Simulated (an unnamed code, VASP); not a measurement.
## Two plane-wave programs on BiTe

The input INCAR:

```
PREC = Accurate
ENCUT = 520
EDIFF = 1E-7
ISMEAR = 0
SIGMA = 0.15
LREAL = False
LASPH = True
NELM = 80
ALGO = Normal
ISIF = 2
LWAVE = False
LCHARG = False
GGA = PS
NBANDS = 18
```

KPOINTS

```
Automatic mesh
0
Gamma
  14 14 14
```

POSCAR

```
BiTe
1.0
    0.0000000000      3.2350000000      3.2350000000
    3.2350000000      0.0000000000      3.2350000000
    3.2350000000      3.2350000000      0.0000000000
Bi Te
1 1
Direct
    0.0000000000      0.0000000000      0.0000000000
    0.5057959815      0.4942040185      0.5057959815
```

Input for the unnamed code:

```yaml
crystal:
  lattice:
    - [0.0, 3.235, 3.235]
    - [3.235, 0.0, 3.235]
    - [3.235, 3.235, 0.0]
  atoms:
    - { symbol: Bi, position: [0.0, 0.0, 0.0] }
    - { symbol: Te, position: [0.5057959815, 0.4942040185, 0.5057959815] }
basis:
  ecutwfc: 420
kpoints:
  mp_grid: { grid: [14, 14, 14] }
hamiltonian:
  xc: pbesol
scf:
  occupations: { method: gaussian, width: 0.15 }
output:
  forces: true
  stress: true
  eigenvalues: true
```

Change from the starting cell: all Te atoms moved +0.037 Å, as atom 2 along Cartesian [0 1 0].

Alike in both runs: task single point; functional PBEsol; k mesh 14 × 14 × 14; occupations gaussian, width 0.15 eV; no spin polarisation.

```csv
,VASP,unnamed code
version,VASP 6.6.1,unnamed code
potentials or method,"VASP PAW PBE potentials, release 64 (Bi_d, Te)","scalar-relativistic, plane waves, PAW"
plane-wave cutoff (eV),520,420
valence electrons in the cell,21,31
```

```tsv
	VASP	unnamed code	unnamed code less VASP
gap on the k mesh at the Fermi level (eV)	none	none	-
pressure (GPa)	-1.7	-1.7	+0.02
rms of the force components (eV/Å)	0.049	0.049	-0.0004
```

VASP's potentials were made for PBE, not for PBEsol. Atom by atom the forces differ by 0.000 eV/Å (rms over components). A gap of «none» marks a metal or a gap that the smearing closes. With one functional, cell and mesh, what is left measures potentials, basis and numerics. VASP's potentials hold 21 valence electrons a cell and the unnamed code's 31, so a difference there can come from the potentials and not from the codes.

Neither program's run includes spin-orbit coupling.

Cost of the runs:

- unnamed code: 28 s of wall time on 1 thread of an Intel Xeon Platinum 8259CL (Skylake/Cascade Lake), started by `dft run input.yaml --threads 1 --pin off --max-ram 2560MiB --backend cpu --events-out ev --progress --plain --runs-dir out`.

Each run was timed once on a shared host, so it is rough. A run may also have computed things that aren't shown. The unnamed code was a development build.
